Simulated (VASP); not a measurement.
Runs of VASP 6.6.1 on BAs. The structure is that of space group F-43m (No. 216), or close to it. The cells are those of the table. 

```csv
level,cell,k mesh,grid for exact exchange (PRECFOCK),share of exact exchange,screening parameter,gap on the mesh (eV),pressure (GPa),largest force (eV/Å)
PBE,"a = 3.378, b = 3.378, c = 3.366 Å, angles 60.1, 60.1, 59.8°, 2 atoms",6 × 6 × 6,-,-,-,1.21,3.9,-
HSE06,"a = 3.360 Å, angles 60.4°, 2 atoms",6 × 6 × 6,Normal,0.25,0.2079 1/Å,(c),(b),-
PBE,"a = 3.383, b = 3.383, c = 3.332 Å, angles 60.5, 60.5, 61.0°, 2 atoms",6 × 6 × 6,-,-,-,1.01,3.0,0.03
r2SCAN,"a = 3.378, b = 3.378, c = 3.366 Å, angles 60.1, 60.1, 59.8°, 2 atoms",10 × 10 × 10,-,-,-,1.31,1.3,-
PBE,"a = 3.360 Å, angles 60.4°, 2 atoms",6 × 6 × 6,-,-,-,1.22,(a),0.01
```

Alike in all rows: task single point; potentials or basis VASP PAW PBE potentials, release 64 (B, As); no spin polarisation; cutoff (eV) 520; smearing gaussian 0.01 eV.

Problem. Estimate the missing entries.

Solution. (a) 4.3; (b) 0.3; (c) 1.89.

Caveats: the cell stands under pressure (at least some runs); the PAW data sets were made with another functional, which shifts forces and pressure a little (at least some runs).

A k mesh can miss the band edges, and the runs leave out spin-orbit coupling on As.

Time and hardware: 5 timed runs behind this (inputs of 2 atoms) took 12 s to 23 min of wall time each (median 21 s), on one MPI rank of Intel Xeon 8259CL or Intel Xeon Platinum 8488C (Sapphire Rapids). The hosts were shared with other jobs, which can slow a run.
